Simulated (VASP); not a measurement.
# GaN (R-3m) in VASP: notebook

Runs on GaN. Level: r2SCAN. Tasks: single point.

All numbers are computed with VASP 6.6.1; they aren't measurements. Logs are shortened: lines on timing, memory, paths and dates and some standing lists are left out, and cuts for length are marked.

## Step 1: The cell of the first run

The structure is trigonal, space group R-3m (No. 166). Conventional cell: a = 3.012 Å, b = 3.012 Å, c = 7.282 Å, α = 90.00°, β = 90.00°, γ = 120.00°. Ga (site symmetry -3m) has 6 N at 2.12 Å within 2.8 Å. Within 2.8 Å of N (site symmetry -3m) lie 6 Ga at 2.12 Å.

## Step 2: Single point, r2SCAN (epitaxial 111 strain +1.0%)

Contents of POSCAR:

```
GaN
1.0
   -0.0183964846      2.1112039021      2.1112039021
    2.1112039021     -0.0183964846      2.1112039021
    2.1112039021      2.1112039021     -0.0183964846
Ga N
1 1
Direct
    0.0000000000      0.0000000000      0.0000000000
    0.5000000000      0.5000000000      0.5000000000
```

Contents of INCAR.step1:

```
SYSTEM = GaN
ALGO = Normal ; EDIFF = 1E-5
ENCUT = 1460 ; GGA = PE
GGA_COMPAT = .FALSE. ; ISMEAR = 0
LASPH = .TRUE. ; LCHARG = .FALSE.
LREAL = .FALSE. ; LWAVE = .TRUE.
NBANDS = 16 ; NELM = 120
PREC = Accurate ; SIGMA = 0.01
```

Contents of INCAR.step2:

```
SYSTEM = GaN
ALGO = Normal ; EDIFF = 1E-6
ENCUT = 1460 ; GGA_COMPAT = .FALSE.
ISIF = 2 ; ISMEAR = 0
ISTART = 1 ; LASPH = .TRUE.
LCHARG = .FALSE. ; LMIXTAU = .TRUE.
LREAL = .FALSE. ; LWAVE = .FALSE.
METAGGA = R2SCAN ; NBANDS = 16
NELM = 120 ; PREC = Accurate
SIGMA = 0.01
```

Contents of KPOINTS:

```
k-points
0
G
  10 10 10
  0 0 0
```

Potentials or basis: VASP PAW PBE potentials, release 64 (Ga_d, N_h).

The run is started by

```sh
cat potpaw_PBE.64/Ga_d/POTCAR potpaw_PBE.64/N_h/POTCAR > POTCAR
cp INCAR.step1 INCAR
mpirun -np 1 vasp_std > vasp.out
cp INCAR.step2 INCAR
mpirun -np 1 vasp_std > vasp.out
```

OUTCAR:

```text
SYSTEM = GaN
   EDIFF = 1E-6
   ENCUT = 1460
   ISIF = 2
   ISMEAR = 0
   ISTART = 1
   LASPH = .TRUE.
   LREAL = .FALSE.
   METAGGA = R2SCAN
   NELM = 120
   PREC = Accurate

 ion  position               nearest neighbor table
   1  0.000  0.000  0.000-   2 2.12   2 2.12   2 2.12   2 2.12   2 2.12   2 2.12
   2  0.500  0.500  0.500-   1 2.12   1 2.12   1 2.12   1 2.12   1 2.12   1 2.12

  LATTYP: Found a trigonal (rhomboedric) cell.
 ALAT       =     2.9857498661
 COS(alpha) =     0.4912676079

  Lattice vectors:

 A1 = (  -0.0183964846,   2.1112039021,   2.1112039021)
 A2 = (   2.1112039021,  -0.0183964846,   2.1112039021)
 A3 = (   2.1112039021,   2.1112039021,  -0.0183964846)

Analysis of symmetry for initial positions (statically):
=====================================================================
 Subroutine PRICEL returns:
 Original cell was already a primitive cell.

 Routine SETGRP: Setting up the symmetry group for a
 trigonal (rhombohedral) supercell.

 Subroutine GETGRP returns: Found 12 space group operations
 (whereof 12 operations were pure point group operations)
 out of a pool of 12 trial point group operations.

The static configuration has the point symmetry D_3d.

Analysis of symmetry for dynamics (positions and initial velocities):
=====================================================================
 Subroutine PRICEL returns:
 Original cell was already a primitive cell.

 Routine SETGRP: Setting up the symmetry group for a
 trigonal (rhombohedral) supercell.

 Subroutine GETGRP returns: Found 12 space group operations
 (whereof 12 operations were pure point group operations)
 out of a pool of 12 trial point group operations.

The dynamic configuration has the point symmetry D_3d.

 Subroutine INISYM returns: Found 12 space group operations
 (whereof 12 operations are pure point group operations),
 and found     1 'primitive' translations

----------------------------------------------------------------------------------------

                                     Primitive cell

  volume of cell :      19.0660

  direct lattice vectors                    reciprocal lattice vectors
    -0.018396485  2.111203902  2.111203902    -0.233758425  0.235813240  0.235813240
     2.111203902 -0.018396485  2.111203902     0.235813240 -0.233758425  0.235813240
     2.111203902  2.111203902 -0.018396485     0.235813240  0.235813240 -0.233758425

  length of vectors
     2.985749866  2.985749866  2.985749866     0.407257621  0.407257621  0.407257621

  position of ions in fractional coordinates (direct lattice)
     0.000000000  0.000000000  0.000000000
     0.500000000  0.500000000  0.500000000

  ion indices of the primitive-cell ions
   primitive index   ion index
                 1           1
                 2           2

----------------------------------------------------------------------------------------

 KPOINTS: k-points

Automatic generation of k-mesh.
 Grid dimensions read from file:
 generate k-points for:   10   10   10

 Generating k-lattice:

  Cartesian coordinates                     Fractional coordinates (reciprocal lattice)
    -0.023375842  0.023581324  0.023581324     0.100000000  0.000000000  0.000000000
     0.023581324 -0.023375842  0.023581324     0.000000000  0.100000000  0.000000000
     0.023581324  0.023581324 -0.023375842     0.000000000  0.000000000  0.100000000

  Length of vectors
     0.040725762  0.040725762  0.040725762

  Shift w.r.t. Gamma in fractional coordinates (k-lattice)
     0.000000000  0.000000000  0.000000000

 Subroutine IBZKPT returns following result:
 ===========================================

 Found    116 irreducible k-points:

 Following reciprocal coordinates:
            Coordinates               Weight
  0.000000  0.000000  0.000000      1.000000
  0.100000  0.000000  0.000000      6.000000
  0.200000  0.000000  0.000000      6.000000
  0.300000 -0.000000 -0.000000      6.000000
  0.400000  0.000000  0.000000      6.000000
  0.500000  0.000000  0.000000      3.000000
[... 16 lines left out ...]
  0.300000  0.300000 -0.000000      6.000000
  0.400000  0.300000  0.000000     12.000000
 [... further k-points ...]
   k-points           NKPTS =    116   k-points in BZ     NKDIM =    116   number of bands    NBANDS=     16
   number of dos      NEDOS =    301   number of ions     NIONS =      2
   total plane-waves  NPLWV =  64000
   dimension x,y,z NGX =    40 NGY =   40 NGZ =   40
   dimension x,y,z NGXF=    80 NGYF=   80 NGZF=   80
   ions per type =               1   1
   NGX,Y,Z   is equivalent  to a cutoff of  22.27, 22.27, 22.27 a.u.
   NGXF,Y,Z  is equivalent  to a cutoff of  44.54, 44.54, 44.54 a.u.
 SYSTEM =  GaN
   PREC   = accura    normal or accurate (medium, high low for compatibility)
   ISTART =      1    job   : 0-new  1-cont  2-samecut
   ICHARG =      0    charge: 1-file 2-atom 10-const
   ISPIN  =      1    spin polarized calculation?
   LNONCOLLINEAR =      F non collinear calculations
   LSORBIT =      F    spin-orbit coupling
   LASPH  =      T    aspherical Exc in radial PAW
   ENCUT  = 1460.0 eV 107.31 Ry   10.36 a.u.   9.30  9.30  9.30*2*pi/ulx,y,z
   NELM   =    120;   NELMIN=  2; NELMDL=  0     # of ELM steps
   EDIFF  = 0.1E-05   stopping-criterion for ELM
   LREAL  =      F    real-space projection
   EDIFFG = 0.1E-04   stopping-criterion for IOM
   NSW    =      0    number of steps for IOM
   IBRION =     -1    ionic relax: 0-MD 1-quasi-New 2-CG
   NFREE  =      0    steps in history (QN), initial steepest desc. (CG)
   ISIF   =      2    stress and relaxation
   ISYM   =      2    0-nonsym 1-usesym 2-fastsym
   POTIM  = 0.5000    time-step for ionic-motion
   TEBEG  =    0.0;   TEEND  =   0.0 temperature during run
   PSTRESS=    0.0 pullay stress
   NELECT =      18.0000    total number of electrons
   NUPDOWN=      -1.0000    fix difference up-down
   EMIN   =  10.00;   EMAX   =-10.00  energy-range for DOS
   EFERMI =   0.00;   METHOD = LEGACY
   ISMEAR =     0;   SIGMA  =   0.01  broadening in eV -4-tet -1-fermi 0-gaus
   EFERMI_NEDOS =   21; number of points for ismear=-14 and -15
   IALGO  =     38    algorithm
   IMIX   =      4    mixing-type and parameters
     AMIX     =   0.40;   BMIX     =  1.00
     AMIX_MAG =   1.60;   BMIX_MAG =  1.00
  volume/ion in A,a.u.               =       9.53        64.33
  Fermi-wavevector in a.u.,A,eV,Ry     =   1.606000  3.034901 35.092650  2.579237
  Thomas-Fermi vector in A             =   2.702257
   LORBIT       =      0    0 simple, 1 ext, 2 COOP (PROOUT), +10 PAW based schemes
   METAGGA = R2SCAN    functional components
   LHFCALC =     F    Hartree Fock is set to
   AEXX    =    0.0000 exact exchange contribution
   IVDW    =     0    specifies the selected vdW correction
   LEPSILON=     F    determine dielectric tensor
   LRPA    =     F    only Hartree local field effects (RPA)
 non-spin polarized calculation
 Gauss-broadening in eV      SIGMA  =   0.01
  energy-cutoff  :     1460.00
  volume of cell :       19.07
 maximum number of plane-waves:      2442
 NGX is ok and might be reduce to    40

 number of electron      18.0000000 magnetization

 Free energy of the ion-electron system (eV)
  ---------------------------------------------------
  ext. energy  EPLUGINS =         0.00000000
  ---------------------------------------------------
  free energy    TOTEN  =       -20.97482683 eV

  energy without entropy =      -20.97482683  energy(sigma->0) =      -20.97482683

 E-fermi :   7.9671     XC(G=0): -14.1006

 val. band max:        7.8998780500   @ k =  -0.2000   0.2000   0.0000
 cond. band min:       8.9289520648   @ k =   0.5000   0.5000   0.0000
 fundamental gap:      1.0290740148
 Fermi energy:         7.9671464537

 k-point     1 :       0.0000    0.0000    0.0000
  band No.  band energies     occupation
      1     -10.0742      2.00000
      2      -6.5074      2.00000
      3      -6.5074      2.00000
      4      -6.5022      2.00000
      5      -6.4372      2.00000
      6      -6.4372      2.00000
[... 8 lines left out ...]
     15      24.6385      0.00000
     16      24.6385      0.00000

 k-point     2 :       0.1000    0.0000    0.0000
  band No.  band energies     occupation
      1      -9.8816      2.00000
      2      -6.5140      2.00000
      3      -6.5055      2.00000
      4      -6.4940      2.00000
      5      -6.4494      2.00000
      6      -6.4444      2.00000
[... 8 lines left out ...]
     15      24.6362      0.00000
     16      24.8142      0.00000

 k-point     3 :       0.2000    0.0000    0.0000
  band No.  band energies     occupation
      1      -9.3252      2.00000
      2      -6.5465      2.00000
      3      -6.5380      2.00000
      4      -6.5252      2.00000
      5      -6.4218      2.00000
      6      -6.4164      2.00000
[... 8 lines left out ...]
     15      25.5024      0.00000
     16      25.8844      0.00000

 k-point     4 :       0.3000   -0.0000   -0.0000
  band No.  band energies     occupation
      1      -8.4857      2.00000
      2      -6.6171      2.00000
      3      -6.6001      2.00000
      4      -6.5606      2.00000
      5      -6.3627      2.00000
      6      -6.3606      2.00000
[... 8 lines left out ...]
     15      27.3424      0.00000
     16      27.7644      0.00000

 k-point     5 :       0.4000    0.0000    0.0000
  band No.  band energies     occupation
      1      -7.5713      2.00000
      2      -6.6757      2.00000
      3      -6.6558      2.00000
      4      -6.6106      2.00000
      5      -6.3130      2.00000
      6      -6.3129      2.00000
[... 8 lines left out ...]
     15      29.7751      0.00000
     16      30.2194      0.00000

 k-point     6 :       0.5000    0.0000    0.0000
  band No.  band energies     occupation
      1      -7.0684      2.00000
      2      -6.6981      2.00000
      3      -6.6939      2.00000
      4      -6.6741      2.00000
      5      -6.2945      2.00000
      6      -6.2939      2.00000
[... 8 lines left out ...]
     15      31.9079      0.00000
     16      32.3538      0.00000

 k-point     7 :       0.1000    0.1000    0.0000
  band No.  band energies     occupation
      1      -9.8211      2.00000
      2      -6.5222      2.00000
      3      -6.4882      2.00000
      4      -6.4871      2.00000
      5      -6.4795      2.00000
      6      -6.4272      2.00000
[... 8 lines left out ...]
     15      26.6114      0.00000
     16      26.7261      0.00000

 k-point     8 :       0.2000    0.1000    0.0000
  band No.  band energies     occupation
      1      -9.4030      2.00000
      2      -6.5412      2.00000
      3      -6.5356      2.00000
      4      -6.4854      2.00000
      5      -6.4414      2.00000
      6      -6.4041      2.00000
[... 8 lines left out ...]
     15      26.8735      0.00000
     16      27.6869      0.00000

 k-point     9 :       0.3000    0.1000    0.0000
  band No.  band energies     occupation
      1      -8.7025      2.00000
      2      -6.5920      2.00000
      3      -6.5486      2.00000
      4      -6.5371      2.00000
      5      -6.3616      2.00000
      6      -6.3507      2.00000
[... 8 lines left out ...]
     15      27.2014      0.00000
     16      29.0122      0.00000
[... 172 lines left out ...]
 k-point    19 :       0.5000    0.2000    0.0000
  band No.  band energies     occupation
      1      -7.9079      2.00000
      2      -6.6014      2.00000
      3      -6.5625      2.00000
      4      -6.4355      2.00000
      5      -6.2810      2.00000
      6      -5.4049      2.00000
[... 8 lines left out ...]
     15      30.6317      0.00000
     16      32.6114      0.00000

 k-point    20 :      -0.4000    0.2000   -0.0000
  band No.  band energies     occupation
      1      -7.7799      2.00000
      2      -6.6064      2.00000
      3      -6.6021      2.00000
      4      -6.4501      2.00000
      5      -6.3046      2.00000
      6      -5.3607      2.00000
[... 8 lines left out ...]
     15      29.6901      0.00000
     16      29.9820      0.00000

 k-point    21 :      -0.3000    0.2000   -0.0000
  band No.  band energies     occupation
      1      -7.9124      2.00000
      2      -6.6174      2.00000
      3      -6.5984      2.00000
      4      -6.4990      2.00000
      5      -6.3534      2.00000
      6      -5.8099      2.00000
[... 8 lines left out ...]
     15      28.5496      0.00000
     16      29.6730      0.00000

 k-point    22 :      -0.2000    0.2000    0.0000
  band No.  band energies     occupation
      1      -8.3798      2.00000
      2      -6.6016      2.00000
      3      -6.5911      2.00000
      4      -6.5346      2.00000
      5      -6.4032      2.00000
      6      -6.1604      2.00000
[... 8 lines left out ...]
     15      27.8263      0.00000
     16      29.7902      0.00000

 k-point    23 :       0.3000    0.3000   -0.0000
  band No.  band energies     occupation
      1      -8.5983      2.00000
      2      -6.6143      2.00000
      3      -6.3695      2.00000
      4      -6.3458      2.00000
      5      -6.3438      2.00000
      6      -5.9673      2.00000
[... 8 lines left out ...]
     15      32.6252      0.00000
     16      34.4613      0.00000

 k-point    24 :       0.4000    0.3000    0.0000
  band No.  band energies     occupation
      1      -8.4173      2.00000
      2      -6.6273      2.00000
      3      -6.3975      2.00000
      4      -6.3294      2.00000
      5      -6.2883      2.00000
      6      -5.3489      2.00000
[... 8 lines left out ...]
     15      33.5547      0.00000
     16      35.0799      0.00000

 [... further k-points ...]

------------------------ aborting loop because EDIFF is reached ----------------------------------------

  FORCE on cell =-STRESS in cart. coord.  units (eV):
  Direction    XX          YY          ZZ          XY          YZ          ZX
  --------------------------------------------------------------------------------------
  -------------------------------------------------------------------------------------
  Total       -0.3407473     -0.3407473     -0.3407473      0.2351475      0.2351475      0.2351475
  in kB      -28.6340609    -28.6340609    -28.6340609     19.7601775     19.7601775     19.7601775
  external PRESSURE =     -28.6340609 kB  Pullay stress =       0.0000000 kB

 VOLUME and BASIS-vectors are now :
 -----------------------------------------------------------------------------
  energy-cutoff  :     1460.00
  volume of cell :       19.07
      direct lattice vectors                 reciprocal lattice vectors
    -0.018396485  2.111203902  2.111203902    -0.233758425  0.235813240  0.235813240
     2.111203902 -0.018396485  2.111203902     0.235813240 -0.233758425  0.235813240
     2.111203902  2.111203902 -0.018396485     0.235813240  0.235813240 -0.233758425

 POSITION                                       TOTAL-FORCE (eV/Angst)
 -----------------------------------------------------------------------------------
      0.00000      0.00000      0.00000         0.000000     -0.000000     -0.000000
      2.10201      2.10201      2.10201        -0.000000      0.000000      0.000000
 -----------------------------------------------------------------------------------
    total drift:                                0.000000     -0.000000     -0.000000

  FREE ENERGIE OF THE ION-ELECTRON SYSTEM (eV)
  ---------------------------------------------------
  free  energy   TOTEN  =       -20.9748268275 eV

  energy  without entropy=      -20.9748268275  energy(sigma->0) =      -20.97482683
```

It took 8.2 min on 1 thread of AMD EPYC 7R13 (Zen 3), shared host; peak memory 0.36 GiB.

What came out:

```
Free energy            : -20.9748 eV
Pressure               : -2.9 GPa
Band gap on the k mesh : 1.03 eV (least direct gap 3.07 eV)
```

Stress tensor (GPa, compression positive):
```
-2.86  1.98  1.98
 1.98 -2.86  1.98
 1.98  1.98 -2.86
```

Caveat: the cell differs from its parent crystal (epitaxial 111 strain +1.0%); the structure was generated, so it needn't be the stable form of GaN; the PAW data sets were made with another functional, which shifts forces and pressure a little.

(Part 1 of 2 ends here.)
